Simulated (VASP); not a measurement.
Set up this calculation in VASP 6.6.1, as the native input.

```
Task                   : single point
Functional             : LDA
Potentials or basis    : VASP PAW LDA potentials, release 64 (As)
Cutoff                 : 500 eV
k mesh                 : 11 × 11 × 6
Occupations            : tetrahedron
Spin                   : no spin polarisation
Dipole correction      : no
Further INCAR settings : ALGO = Normal; EDIFF = 1e-06; NBANDS = 12
```

The structure of As lies in POSCAR:

```
As
1.0
    3.0031658500      0.0000000000      0.0000000000
   -1.5015829250      2.6008179178      0.0000000000
    0.0000000000      0.0000000000      4.8651286769
As
2
Direct
    0.2133333333      0.6066666667      0.1600000000
    0.7866666667      0.3933333333      0.8400000000
```

These files were run (other wordings do the same):

INCAR

```
SYSTEM = As
ALGO = Normal
EDIFF = 1E-6
ENCUT = 500
GGA_COMPAT = .FALSE.
ISIF = 2
ISMEAR = -4
LASPH = .TRUE.
LCHARG = .FALSE.
LREAL = .FALSE.
LWAVE = .FALSE.
NBANDS = 12
NELM = 120
PREC = Accurate
SIGMA = 0.1
```

KPOINTS

```
k-points
0
G
  11 11 6
  0 0 0
```

Potentials or basis: VASP PAW LDA potentials, release 64 (As).

Launch:

```sh
$ cat potpaw_LDA.64/As/POTCAR > POTCAR
$ mpirun -np 1 vasp_std > vasp.out
```

Results of the run:

```
Pressure               : 45.4 GPa
Largest force          : 12.968 eV/Å
Band gap on the k mesh : zero (bands 5 and 6 overlap by 3.80 eV)
```

Caveat: the stress differs along the axes, from 25 to 68 GPa; forces of over 1 eV/Å act on the atoms, so gaps and moduli don't describe the material at rest; tetrahedron occupations give inexact forces and stress in metals.

It took 55 s on 1 thread of Intel Xeon 8481C (shared host), peak memory 0.2 GiB.
